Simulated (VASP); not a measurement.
Wanted: the native input for a VASP 6.6.1 run.

| Item | Value |
| --- | --- |
| Task | single point |
| Functional | PBE |
| Potentials or basis | VASP PAW PBE potentials, release 64 (Nb_sv, P) |
| Cutoff | 520 eV |
| k mesh | 14 × 14 × 14 |
| Occupations | gaussian, width 0.05 eV |
| Spin | no spin polarisation |
| Dipole correction | no |
| Further INCAR settings | ALGO = Normal; EDIFF = 1e-06; NBANDS = 26 |

The structure of NbP lies in POSCAR:

```
NbP
1.0
   -1.6823910757      1.6823910757      5.7676278767
    1.6823910757     -1.6823910757      5.7676278767
    1.6823910757      1.6823910757     -5.7676278767
Nb P
2 2
Direct
    0.4999051350      0.4999051350      0.0000000000
    0.2499051350      0.7499051350      0.5000000000
    0.0827234350      0.0827234350      0.0000000000
    0.8327234350      0.3327234350      0.5000000000
```

These files were run (other wordings do the same):

INCAR

```
SYSTEM = NbP
PREC = Accurate
ENCUT = 520
EDIFF = 1E-6
ISMEAR = 0
SIGMA = 0.05
LREAL = .FALSE.
LASPH = .TRUE.
NELM = 100
ALGO = Normal
ISIF = 2
LWAVE = .FALSE.
LCHARG = .FALSE.
GGA = PE
NBANDS = 26
```

KPOINTS

```
regular mesh
0
G
  14 14 14
  0 0 0
```

Potentials or basis: VASP PAW PBE potentials, release 64 (Nb_sv, P).

Launch:

```console
$ cat potpaw_PBE.64/Nb_sv/POTCAR potpaw_PBE.64/P/POTCAR > POTCAR
$ mpirun -np 1 vasp_std > vasp.out
```

Results of the run:

The pressure is -3.9 GPa and the band gap on the k mesh is zero (bands 18 and 19 overlap by 0.15 eV).

Caveat: the cell stands under tension.

It took 12 min on 1 thread of AMD EPYC 9R45 96-Core Processor (Zen 5) (shared host), peak memory 0.53 GiB.
